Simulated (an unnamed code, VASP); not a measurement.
One calculation of BiCl4F, two programs

INCAR

```
ALGO     = Normal         # electronic algorithm
EDIFF    = 1E-7           # SCF threshold, eV
EDIFFG   = -0.04          # ionic threshold
ENCUT    = 600            # plane-wave cutoff, eV
GGA      = PE             # functional
IBRION   = 2              # ionic algorithm
ISIF     = 3              # what is computed and relaxed
ISMEAR   = 0              # smearing method
LASPH    = T              # aspherical terms in the spheres
LCHARG   = F              # write CHGCAR
LREAL    = F              # projectors in reciprocal space
LWAVE    = F              # write WAVECAR
NELM     = 100            # most SCF steps
NSW      = 90             # ionic steps
PREC     = Accurate       # precision mode
SIGMA    = 0.1            # smearing width, eV
```

File KPOINTS:

```
k-points
0
Gamma
  4 4 4
```

File POSCAR:

```
BiCl4F
1.0
    0.0000000000      4.4327019400      4.4327019400
    4.4327019400      0.0000000000      4.4327019400
    4.4327019400      4.4327019400      0.0000000000
Bi Cl F
1 4 1
Direct
    0.7500000000      0.7500000000      0.7500000000
    0.8760569700      0.3746476800      0.3746476800
    0.3746476800      0.3746476800      0.3746476800
    0.3746476800      0.8760569700      0.3746476800
    0.3746476800      0.3746476800      0.8760569700
    0.0000000000      0.0000000000      0.0000000000
```

Input for the unnamed code:

```yaml
crystal:
  lattice:
    - [0.0, 4.43270194, 4.43270194]
    - [4.43270194, 0.0, 4.43270194]
    - [4.43270194, 4.43270194, 0.0]
  atoms:
    - { symbol: Bi, position: [0.75, 0.75, 0.75] }
    - { symbol: Cl, position: [0.87605697, 0.37464768, 0.37464768] }
    - { symbol: Cl, position: [0.37464768, 0.37464768, 0.37464768] }
    - { symbol: Cl, position: [0.37464768, 0.87605697, 0.37464768] }
    - { symbol: Cl, position: [0.37464768, 0.37464768, 0.87605697] }
    - { symbol: F, position: [0.0, 0.0, 0.0] }
basis:
  ecutwfc: 420
kpoints:
  mp_grid: { grid: [4, 4, 4] }
hamiltonian:
  xc: pbe
scf:
  occupations: { method: gaussian, width: 0.1 }
  lower_state_search: "off"
output:
  forces: true
  stress: true
  eigenvalues: true
relax:
  adjacent_minimum: "off"
  f_tol: 0.04
  max_steps: 70
  cell: { stress_tol: 0.4 }
```

Change from the starting cell: species swapped into the CaDyAl4 type (F-43m, No. 216).

Alike in both runs: task relaxation of cell and atoms; functional PBE; k mesh 4 × 4 × 4; occupations gaussian, width 0.1 eV; no spin polarisation.

|  | VASP | unnamed code |
| --- | --- | --- |
| version | VASP 6.6.1 | unnamed code |
| potentials or method | VASP PAW PBE potentials, release 64 (Bi_d, Cl, F), cutoff 600 eV | scalar-relativistic, plane waves, PAW |
| valence electrons in the cell | 50 | 50 |

```tsv
	VASP	unnamed code	unnamed code less VASP
gap on the k mesh at the Fermi level, each at its own relaxed structure (eV)	none	none	-
relaxed volume (Å³/atom)	20.97	21.07	+0.105
relaxed cell length with the largest relative difference (Å)	5.625	5.634	+0.0094
```

A gap of «none» marks a metal or a gap that the smearing closes.

Neither program's run includes spin-orbit coupling. Noted on VASP's run: the volume moved by over 15 %.

Time and hardware:

- unnamed code: 27 s of wall time on 1 thread of an Arm Neoverse V1, started by `dft run input.yaml --threads 1 --pin off --max-ram 2048MiB --backend cpu --events-out ev --progress --plain --runs-dir out`.

Each time is that of a single run on a host shared with other jobs, which can slow it. The unnamed code's time covers its whole relaxation, of 6 steps. The unnamed code was a development build. These times show the scale of the cost.
